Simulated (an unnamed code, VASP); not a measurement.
**One calculation of B, two programs**

File INCAR:

```
SYSTEM = B
  ALGO = Normal
  EDIFF = 1E-7
  EDIFFG = -0.04
  ENCUT = 1230
  GGA = PE
  GGA_COMPAT = .False.
  IBRION = 2
  ISIF = 3
  ISMEAR = 0
  LASPH = .True.
  LCHARG = .False.
  LREAL = .False.
  LWAVE = .False.
  NELM = 120
  NELMIN = 4
  NSW = 90
  PREC = Accurate
  SIGMA = 0.1
```

The input KPOINTS:

```
k-points
0
Gamma
  6 6 4
  0 0 0
```

POSCAR

```
B
1.0
    3.9505276063      0.0000000000      0.0000000000
   -1.9752638031      3.4212572654      0.0000000000
    0.0000000000      0.0000000000      3.8178708739
B
6
Direct
    0.0000000000      0.3333300000      0.7194000000
    0.0000000000      0.6666700000      0.2806000000
    0.3333300000      0.0000000000      0.3860666667
    0.3333300000      0.3333300000      0.6139333333
    0.6666700000      0.0000000000      0.9472666667
    0.6666700000      0.6666700000      0.0527333333
```

Input for the unnamed code:

```yaml
crystal:
  lattice:
    - [3.9505276063, 0.0, 0.0]
    - [-1.9752638031, 3.4212572654, 0.0]
    - [0.0, 0.0, 3.8178708739]
  atoms:
    - { symbol: B, position: [0.0, 0.33333, 0.7194] }
    - { symbol: B, position: [0.0, 0.66667, 0.2806] }
    - { symbol: B, position: [0.33333, 0.0, 0.3860666667] }
    - { symbol: B, position: [0.33333, 0.33333, 0.6139333333] }
    - { symbol: B, position: [0.66667, 0.0, 0.9472666667] }
    - { symbol: B, position: [0.66667, 0.66667, 0.0527333333] }
basis:
  ecutwfc: 420
kpoints:
  mp_grid: { grid: [6, 6, 4] }
hamiltonian:
  xc: pbe
scf:
  occupations: { method: gaussian, width: 0.1 }
  lower_state_search: "off"
output:
  forces: true
  stress: true
  eigenvalues: true
relax:
  adjacent_minimum: "off"
  f_tol: 0.04
  max_steps: 70
  cell: { stress_tol: 0.4 }
```

Alike in both runs: task relaxation of cell and atoms; functional PBE; k mesh 6 × 6 × 4; occupations gaussian, width 0.1 eV; no spin polarisation.

|  | VASP | unnamed code |
| --- | --- | --- |
| version | VASP 6.6.1 | unnamed code |
| potentials or method | VASP PAW PBE potentials, release 64 (B_h) | scalar-relativistic, plane waves, PAW |
| plane-wave cutoff (eV) | 1230 | 420 |
| valence electrons in the cell | 18 | 18 |

```csv
,VASP,unnamed code,unnamed code less VASP
"gap on the k mesh at the Fermi level, each at its own relaxed structure (eV)",none,none,-
relaxed volume (Å³/atom),8.63,7.90,-0.733
relaxed length of the cell vector where the two differ most in proportion (Å),3.384,3.154,-0.2299
```

A gap of «none» marks a metal or a gap that the smearing closes. One of these differences is far larger than is usual between the two programs; its cause wasn't traced.

The k mesh is coarse, so the values compare programs but aren't converged.
